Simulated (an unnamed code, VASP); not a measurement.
## Co: VASP beside the unnamed code

Contents of INCAR:

```
PREC     = Accurate       # precision mode
ENCUT    = 690            # plane-wave cutoff, eV
EDIFF    = 1E-6           # SCF threshold, eV
ISMEAR   = -1             # smearing method
SIGMA    = 0.05           # smearing width, eV
LREAL    = False          # projectors in reciprocal space
LASPH    = True           # aspherical terms in the spheres
NELM     = 200            # most SCF steps
ALGO     = Normal         # electronic algorithm
ISIF     = 2              # what is computed and relaxed
LWAVE    = False          # write WAVECAR
LCHARG   = False          # write CHGCAR
ISPIN    = 2              # spin polarisation
MAGMOM   = 2 2            # initial moments
LORBIT   = 11             # projections on sites
LMAXMIX  = 4              # l up to which the mixer works
GGA      = B5             # functional
ALDAX    = 1.0          
AGGAX    = 1.0          
AGGAC    = 1.0          
ALDAC    = 0.0          
NBANDS   = 28             # bands
GGA_COMPAT= False
```

KPOINTS

```
regular mesh
0
Gamma
  12 12 7
```

File POSCAR:

```
Co
1.0
    2.4873648738      0.0000000000      0.0000000000
   -1.2436824369      2.1541211692      0.0000000000
    0.0000000000      0.0000000000      4.0632895034
Co
2
Direct
    0.3333333333      0.6666666667      0.7401390000
    0.6666666667      0.3333333333      0.2598610000
```

Contents of input.yaml:

```yaml
crystal:
  lattice:
    - [2.4873648738, 0.0, 0.0]
    - [-1.2436824369, 2.1541211692, 0.0]
    - [0.0, 0.0, 4.0632895034]
  atoms:
    - { symbol: Co, position: [0.3333333333, 0.6666666667, 0.740139], spin: 2.0 }
    - { symbol: Co, position: [0.6666666667, 0.3333333333, 0.259861], spin: 2.0 }
hamiltonian:
  xc: blyp
  pseudopotentials: { kind: paw }
magnetization:
  spin_polarized: true
kpoints:
  mp_grid: { grid: [12, 12, 7] }
  band_path:
    path:
      - [[0.0, 0.0, 0.0], [0.5, 0.0, 0.0], [0.3333333333, 0.3333333333, 0.0], [0.0, 0.0, 0.0], [0.0, 0.0, 0.5], [0.5, 0.0, 0.5], [0.3333333333, 0.3333333333, 0.5], [0.0, 0.0, 0.5]]
      - [[0.5, 0.0, 0.5], [0.5, 0.0, 0.0]]
      - [[0.3333333333, 0.3333333333, 0.0], [0.3333333333, 0.3333333333, 0.5]]
    npoints: 14
scf:
  occupations: { method: fermi_dirac, width: 0.05 }
  n_extra_bands: 6
output:
  forces: true
  stress: true
  eigenvalues: true
  fatbands: false
```

Alike in both runs: functional BLYP; k mesh 12 × 12 × 7; occupations fermi-dirac, width 0.05 eV; collinear spin.

|  | VASP | unnamed code |
| --- | --- | --- |
| version | VASP 6.6.1 | unnamed code |
| potentials or method | VASP PAW PBE potentials, release 64 (Co_sv) | unnamed-code PAW |
| plane-wave cutoff (eV) | 690 | 420 |
| valence electrons in the cell | 34 | 34 |
| task | single point | band structure |

|  | VASP | unnamed code | unnamed code less VASP |
| --- | --- | --- | --- |
| gap on the k mesh at the Fermi level (eV) | none | none | - |
| pressure (GPa) | 8.9 | 9.8 | +0.92 |
| traceless stress, the component that is largest in VASP (GPa) | -1.95 | -1.96 | -0.004 |
| rms of the force components (eV/Å) | 0.302 | 0.301 | 0.0000 |
| net moment per atom (μB) | 1.60 | 1.61 | +0.005 |
| size of the moment on the site where the two differ most (μB) | 1.66 | 1.67 | +0.014 |

VASP's potentials were made for PBE, not for BLYP. Site moments also hang on the region over which each program counts them. Atom by atom the forces differ by 0.000 eV/Å (rms over components). A gap of «none» marks a metal or a gap that the smearing closes.

Time and hardware:

- unnamed code: 15 s of wall time on 2 threads of an Intel Xeon at 2.5 GHz (Skylake/Cascade Lake), started by `dft run input.yaml --threads 2 --pin off --max-ram 5632MiB --backend cpu --events-out ev --progress --plain --runs-dir out`.

Each run was timed once on a host shared with other jobs, which can slow it. A run may also have computed things that aren't shown. The unnamed code was a development build. These times show the scale of the cost.
